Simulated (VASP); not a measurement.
**MgRh: single point with LDA**

The system is MgRh.

```xyz
2
Lattice="3.0992 0.0000 0.0000 0.0000 3.0992 0.0000 0.0000 0.0000 3.0992" Properties=species:S:1:pos:R:3 pbc="T T T"
Mg   -0.1860   -0.1860   -0.1860
Rh    1.7356    1.7356    1.7356
```

This cell differs from its parent crystal: shortest bond scaled by 0.76.

| Item | Value |
| --- | --- |
| Program | VASP 6.6.1 |
| Task | single point |
| Functional | LDA |
| Potentials or basis | VASP PAW LDA potentials, release 64 (Mg, Rh_pv) |
| Cutoff | 520 eV |
| k mesh | 10 × 10 × 10 |
| Occupations | fermi-dirac, width 0.05 eV |
| Spin | no spin polarisation |
| Dipole correction | no |
| Further INCAR settings | ALGO = Normal; EDIFF = 1e-06; NBANDS = 16 |

```yaml
Pressure: 14.4 GPa
Largest_force: 6.783 eV/Å
```

Forces in eV/Å, atoms in the order of the input:
```
Mg   3.916  3.916  3.916
Rh  -3.916 -3.916 -3.916
```

Stress tensor (GPa, compression positive):
```
14.42 17.47 17.47
17.47 14.42 17.47
17.47 17.47 14.42
```

Levels at points of the mesh, in eV from the Fermi level:
```csv
k point,band 7,band 8,band 9,band 10,band 11,band 12
"(0.00, 0.00, 0.00)",-0.48,-0.15,-0.15,7.97,7.97,9.55
"(0.50, 0.00, 0.00)",-1.29,-1.28,-0.15,1.69,10.05,12.35
"(0.50, 0.50, 0.00)",-1.07,0.57,0.93,1.26,4.64,6.89
"(0.50, 0.50, 0.50)",0.64,0.64,4.59,4.59,4.74,6.55
```

Wall time 62 s on 1 thread of AMD EPYC 7R43 64-Core Processor (Zen 3), with other jobs on the host, peak memory 0.13 GiB.

Caveat: the cell differs from its parent crystal (shortest bond scaled by 0.76); forces of over 1 eV/Å act on the atoms, so gaps and moduli don't describe the material at rest.
